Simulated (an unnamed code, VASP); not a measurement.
## Two plane-wave programs on BeSe

```
Be Se
1.0
     0.00000    4.85294    4.85294
     4.85294    0.00000    4.85294
     4.85294    4.85294    0.00000
Be Se
5 5
Direct
  0.25000 0.25000 0.25000
  0.33703 0.88766 0.88766
  0.88766 0.33703 0.88766
  0.88766 0.88766 0.33703
  0.88766 0.88766 0.88766
  0.12094 0.12094 0.12094
  0.12094 0.63718 0.12094
  0.12094 0.12094 0.63718
  0.63718 0.12094 0.12094
  0.75000 0.75000 0.75000
```

Alike in both runs: functional PBE; k mesh 4 × 4 × 4; occupations gaussian, width 0.02 eV; no spin polarisation.

The unnamed code relaxed the structure, and its values are those at the end. VASP's run is a single point on that final structure, the one shown.

|  | VASP | unnamed code |
| --- | --- | --- |
| version | VASP 6.6.1 | unnamed code |
| potentials or method | VASP PAW PBE potentials, release 64 (Be, Se), cutoff 600 eV | scalar-relativistic, plane waves, PAW |
| valence electrons in the cell | 40 | 90 |

The unnamed code gave:

| Property | Result |
| --- | --- |
| gap on the k mesh at the Fermi level (eV) | 2.57 |
| least direct gap on the mesh (eV) | 2.57 |
| pressure (GPa) | 0.0 |
| rms of the force components (eV/Å) | 0.004 |

Q: Which values does VASP return?

A: gap on the k mesh at the Fermi level (eV): 2.56; least direct gap on the mesh (eV): 2.56; pressure (GPa): 0.2; rms of the force components (eV/Å): 0.004.

VASP's potentials hold 40 valence electrons a cell and the unnamed code's 90, so a difference there can come from the potentials and not from the codes.

Time and hardware:

- unnamed code: 22 s of wall time on 1 thread of an Arm Neoverse V1, started by `dft run input.yaml --threads 1 --pin off --max-ram 2560MiB --backend cpu --events-out ev --progress --plain --runs-dir out`.

Each time is that of a single run on a host shared with other jobs, which can slow it. The unnamed code's time covers its whole relaxation, of 2 steps. The unnamed code was a development build.
